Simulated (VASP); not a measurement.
A run of VASP 6.6.1 is set up as follows.

Contents of INCAR:

```
SYSTEM = CdSe
PREC     = Accurate       ! precision mode
ENCUT    = 500            ! plane-wave cutoff, eV
EDIFF    = 1E-6           ! SCF threshold, eV
ISMEAR   = 0              ! smearing method
SIGMA    = 0.01           ! smearing width, eV
LREAL    = .False.        ! projectors in reciprocal space
LASPH    = .True.         ! aspherical terms in the spheres
NELM     = 120            ! most SCF steps
ALGO     = Normal         ! electronic algorithm
ISIF     = 2              ! what is computed and relaxed
LWAVE    = .False.        ! write WAVECAR
LCHARG   = .True.         ! write CHGCAR
LELF     = .True.         ! ELF
LVHAR    = .True.       
NBANDS   = 16             ! bands
GGA_COMPAT= .False.
```

File KPOINTS:

```
regular mesh
0
Gamma
  10 10 10
  0 0 0
```

Contents of POSCAR:

```
CdSe
1.0
    0.0000000000      3.0628813868      3.0628813868
    3.0628813868      0.0000000000      3.0628813868
    3.0628813868      3.0628813868      0.0000000000
Cd Se
1 1
Direct
    0.0000000000      0.0000000000      0.0000000000
    0.2500000000      0.2500000000      0.2500000000
```

Potentials or basis: VASP PAW LDA potentials, release 64 (Cd, Se).

Command:

```sh
$ cat potpaw_LDA.64/Cd/POTCAR potpaw_LDA.64/Se/POTCAR > POTCAR
$ mpirun -np 1 vasp_std > vasp.out
```

(1) What does it give for the band gap on the k mesh?

(2) What does it give for the pressure?

Results:

(1) 0.32 eV.

(2) -2.6 GPa.

Caveat: semilocal functionals underestimate gaps, and a narrow one can read as zero.

Run time: the LDA single point behind this (2 atoms in its input) needed 23 s of wall time on one MPI rank of Intel Xeon (Emerald Rapids). The host was shared with other jobs, which can slow a run.
